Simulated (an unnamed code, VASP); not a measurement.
## Two plane-wave programs on H8C5O6

```
CELL_PARAMETERS angstrom
7.45544 0.00000 0.00000
0.00000 7.45544 0.00000
0.00000 0.00000 7.45544
ATOMIC_POSITIONS crystal
C 0.47758 0.01900 0.80455
C 0.38717 0.05043 0.67437
C 0.73817 0.27879 0.10489
C 0.60978 0.30598 0.19869
C 0.82453 0.81764 0.46334
C 0.45732 0.58269 0.76385
C 0.01823 0.86982 0.94209
C 0.15890 0.39480 0.27962
C 0.91798 0.36000 0.67753
C 0.38911 0.81908 0.23707
H 0.30289 0.08202 0.56276
H 0.55228 0.99004 0.92369
H 0.49531 0.32516 0.28302
H 0.85234 0.25080 0.02291
H 0.74917 0.57596 0.43720
H 0.76905 0.95448 0.46101
H 0.44304 0.35392 0.87274
H 0.38165 0.66899 0.67096
H 0.04418 0.63548 0.03440
H 0.00417 0.94018 0.81411
H 0.04230 0.61406 0.35271
H 0.16628 0.30469 0.16260
H 0.79249 0.25323 0.47819
H 0.95346 0.49375 0.72626
H 0.51880 0.66890 0.07527
H 0.27090 0.81361 0.32418
O 0.70028 0.69913 0.42469
O 0.98207 0.78282 0.49166
O 0.36801 0.43363 0.79991
O 0.60393 0.61964 0.82476
O 0.03697 0.69452 0.91624
O 0.01343 0.94146 0.08812
O 0.05016 0.53304 0.24648
O 0.23590 0.37147 0.42012
O 0.81844 0.37178 0.52649
O 0.95895 0.21999 0.74589
O 0.41283 0.66364 0.15266
O 0.48521 0.94811 0.22262
```

Alike in both runs: functional r2SCAN; dispersion D3(BJ); k mesh 1 × 1 × 1; occupations fermi-dirac, width 0.05 eV; no spin polarisation.

The unnamed code relaxed the structure, and its values are those at the end. VASP's run is a single point on that final structure, the one shown.

|  | VASP | unnamed code |
| --- | --- | --- |
| version | VASP 6.6.1 | unnamed code |
| potentials or method | VASP PAW PBE potentials, release 64 (C, H, O) | scalar-relativistic, plane waves, PAW |
| plane-wave cutoff (eV) | 520 | 500 |
| valence electrons in the cell | 128 | 128 |

```tsv
	VASP	unnamed code	unnamed code less VASP
rms of the force components (eV/Å)	0.173	0.098	-0.0744
```

VASP's potentials were made for PBE, not for r2SCAN. One of these differences is far larger than is usual between the two programs; its cause wasn't traced. The unnamed code's warnings: dispersion damping borrowed.

Noted on VASP's run: the standard files for N, O and F lose accuracy on very short bonds.

How long it took:

- unnamed code: 183 s of wall time on 1 thread of an AMD EPYC 9R45 (Zen 5), started by `dft run input.yaml --threads 1 --pin off --max-ram 3072MiB --backend cpu --events-out ev --progress --plain --runs-dir out`.

Each time is that of a single run on a shared host, so it is rough. The unnamed code's time covers its whole relaxation, of 15 steps. The unnamed code was a development build.
